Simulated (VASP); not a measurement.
# Ac2Si (Fm-3m) in VASP: a series of runs, part 2 of 2

VASP 6.6.1. The steps go on from the part before.

## 3. Single point, PBEsol

This run uses another cell than the first one, of 39.72 Å³/atom.

The input, INCAR:

```
  ALGO = Fast
  EDIFF = 1E-6
  ENCUT = 520
  GGA = PS
  ISIF = 2
  ISMEAR = 0
  LASPH = True
  LCHARG = True
  LELF = True
  LREAL = False
  LVHAR = True
  LWAVE = False
  NBANDS = 20
  NELM = 100
  PREC = Accurate
  SIGMA = 0.05
```

The input, KPOINTS:

```
k-points
0
Gamma
  4 4 4
```

The input, POSCAR:

```
Ac2Si
1.0
    0.0000000000      3.9057989560      3.9057989560
    3.9057989560      0.0000000000      3.9057989560
    3.9057989560      3.9057989560      0.0000000000
Ac Si
2 1
Direct
    0.2500000000      0.2500000000      0.2500000000
    0.7500000000      0.7500000000      0.7500000000
    0.0000000000      0.0000000000      0.0000000000
```

Potentials or basis: VASP PAW PBE potentials, release 64 (Ac, Si).

The run is started by

```bash
cat potpaw_PBE.64/Ac/POTCAR potpaw_PBE.64/Si/POTCAR > POTCAR
mpirun -np 1 vasp_std > vasp.out
```

OUTCAR:

```text
EDIFF = 1E-6
   ENCUT = 520
   GGA = PS
   ISIF = 2
   ISMEAR = 0
   LASPH = True
   LREAL = False
   NELM = 100
   PREC = Accurate

 ion  position               nearest neighbor table
   1  0.250  0.250  0.250-   3 3.38   3 3.38   3 3.38   3 3.38
   2  0.750  0.750  0.750-   3 3.38   3 3.38   3 3.38   3 3.38
   3  0.000  0.000  0.000-   2 3.38   2 3.38   2 3.38   1 3.38   2 3.38   1 3.38   1 3.38   1 3.38

  LATTYP: Found a face centered cubic cell.
 ALAT       =     7.8115979120

  Lattice vectors:

 A1 = (   0.0000000000,   3.9057989560,   3.9057989560)
 A2 = (   3.9057989560,   0.0000000000,   3.9057989560)
 A3 = (   3.9057989560,   3.9057989560,   0.0000000000)

Analysis of symmetry for initial positions (statically):
=====================================================================
 Subroutine PRICEL returns:
 Original cell was already a primitive cell.

 Routine SETGRP: Setting up the symmetry group for a
 face centered cubic supercell.

 Subroutine GETGRP returns: Found 48 space group operations
 (whereof 48 operations were pure point group operations)
 out of a pool of 48 trial point group operations.

The static configuration has the point symmetry O_h .

Analysis of symmetry for dynamics (positions and initial velocities):
=====================================================================
 Subroutine PRICEL returns:
 Original cell was already a primitive cell.

 Routine SETGRP: Setting up the symmetry group for a
 face centered cubic supercell.

 Subroutine GETGRP returns: Found 48 space group operations
 (whereof 48 operations were pure point group operations)
 out of a pool of 48 trial point group operations.

The dynamic configuration has the point symmetry O_h .

 Subroutine INISYM returns: Found 48 space group operations
 (whereof 48 operations are pure point group operations),
 and found     1 'primitive' translations

[... 95 lines left out ...]
   EFERMI_NEDOS =   21; number of points for ismear=-14 and -15
   IALGO  =     68    algorithm
   IMIX   =      4    mixing-type and parameters
     AMIX     =   0.40;   BMIX     =  1.00
     AMIX_MAG =   1.60;   BMIX_MAG =  1.00
  volume/ion in A,a.u.               =      39.72       268.06
  Fermi-wavevector in a.u.,A,eV,Ry     =   0.985552  1.862423 13.215503  0.971312
  Thomas-Fermi vector in A             =   2.116867
   LORBIT       =      0    0 simple, 1 ext, 2 COOP (PROOUT), +10 PAW based schemes
   GGA     = PS    functional components
   LHFCALC =     F    Hartree Fock is set to
   AEXX    =    0.0000 exact exchange contribution
   IVDW    =     0    specifies the selected vdW correction
   LEPSILON=     F    determine dielectric tensor
   LRPA    =     F    only Hartree local field effects (RPA)
 non-spin polarized calculation
 RMM-DIIS sequential band-by-band and
 Gauss-broadening in eV      SIGMA  =   0.05
  energy-cutoff  :      520.00
  volume of cell :      119.17
 maximum number of plane-waves:      3250
 NGX is ok and might be reduce to    42
   NGX = 21   NGY = 21   NGZ = 21

 number of electron      25.9999997 magnetization

 Free energy of the ion-electron system (eV)
  ---------------------------------------------------
  ext. energy  EPLUGINS =         0.00000000
  ---------------------------------------------------
  free energy    TOTEN  =       -15.42104509 eV

  energy without entropy =      -15.40942131  energy(sigma->0) =      -15.41523320

 E-fermi :   5.0930     XC(G=0):  -9.1545

 val. band max:        5.0808806527   @ k =   0.2500   0.0000   0.0000
 cond. band min:       5.1760904591   @ k =   0.2500   0.2500   0.0000
 fundamental gap:      0.0952098064
 Fermi energy:         5.0929880056

 k-point     1 :       0.0000    0.0000    0.0000
  band No.  band energies     occupation
      1     -30.5134      2.00000
      2     -30.3952      2.00000
      3     -10.4688      2.00000
      4     -10.4688      2.00000
      5     -10.4688      2.00000
      6      -9.8558      2.00000
[... 173 lines left out ...]
     19       8.1708      0.00000
     20       8.9907      0.00000

------------------------ aborting loop because EDIFF is reached ----------------------------------------

  FORCE on cell =-STRESS in cart. coord.  units (eV):
  Direction    XX          YY          ZZ          XY          YZ          ZX
  --------------------------------------------------------------------------------------
  -------------------------------------------------------------------------------------
  Total       -3.7401270     -3.7401270     -3.7401270      0.0000000     -0.0000000      0.0000000
  in kB      -50.2848643    -50.2848643    -50.2848643      0.0000000     -0.0000000      0.0000000
  external PRESSURE =     -50.2848643 kB  Pullay stress =       0.0000000 kB

 VOLUME and BASIS-vectors are now :
 -----------------------------------------------------------------------------
  energy-cutoff  :      520.00
  volume of cell :      119.17
      direct lattice vectors                 reciprocal lattice vectors
     0.000000000  3.905798956  3.905798956    -0.128014782  0.128014782  0.128014782
     3.905798956  0.000000000  3.905798956     0.128014782 -0.128014782  0.128014782
     3.905798956  3.905798956  0.000000000     0.128014782  0.128014782 -0.128014782

 POSITION                                       TOTAL-FORCE (eV/Angst)
 -----------------------------------------------------------------------------------
      1.95290      1.95290      1.95290        -0.000000     -0.000000     -0.000000
      5.85870      5.85870      5.85870         0.000000      0.000000      0.000000
      0.00000      0.00000      0.00000        -0.000000     -0.000000      0.000000
 -----------------------------------------------------------------------------------
    total drift:                               -0.000000     -0.000000     -0.000000

  FREE ENERGIE OF THE ION-ELECTRON SYSTEM (eV)
  ---------------------------------------------------
  free  energy   TOTEN  =       -15.4210450868 eV

  energy  without entropy=      -15.4094213148  energy(sigma->0) =      -15.41523320
```

stdout:

```text
POSCAR found type information on POSCAR AcSi
 POSCAR found :  2 types and       3 ions
 scaLAPACK will be used
 -----------------------------------------------------------------------------
|                                                                             |
|                                                                             |
|     You enforced a specific xc type in the INCAR file but a different       |
|     I HOPE YOU KNOW WHAT YOU ARE DOING!                                     |
|                                                                             |
 -----------------------------------------------------------------------------

 LDA part: xc-table for (Slater+PW92), standard interpolation
 POSCAR, INCAR and KPOINTS ok, starting setup
 FFT: planning ... GRIDC
 FFT: planning ... GRID_SOFT
 FFT: planning ... GRID
 WAVECAR not read
 entering main loop
WARNING in EDDRMM: call to ZHEGV failed, returncode =   6  3     19
WARNING in EDDRMM: call to ZHEGV failed, returncode =   6  3     16
```

Run time: 88 s. Hardware: 1 thread of Intel Xeon Platinum 8375C at 2.90GHz (Ice Lake), shared host; peak memory 0.26 GiB.

What came out:

```yaml
Free_energy: -15.4210 eV
Pressure: -5.0 GPa
Band_gap_on_the_k_mesh: zero (bands 13 and 14 overlap by 1.42 eV)
```

Caveat: the cell stands under tension; the PAW data sets were made with another functional, which shifts forces and pressure a little; spin-orbit coupling is left out, which moves the levels of the heavy elements.

The gap in the log of VASP goes by the Fermi energy; the results here count the filled bands.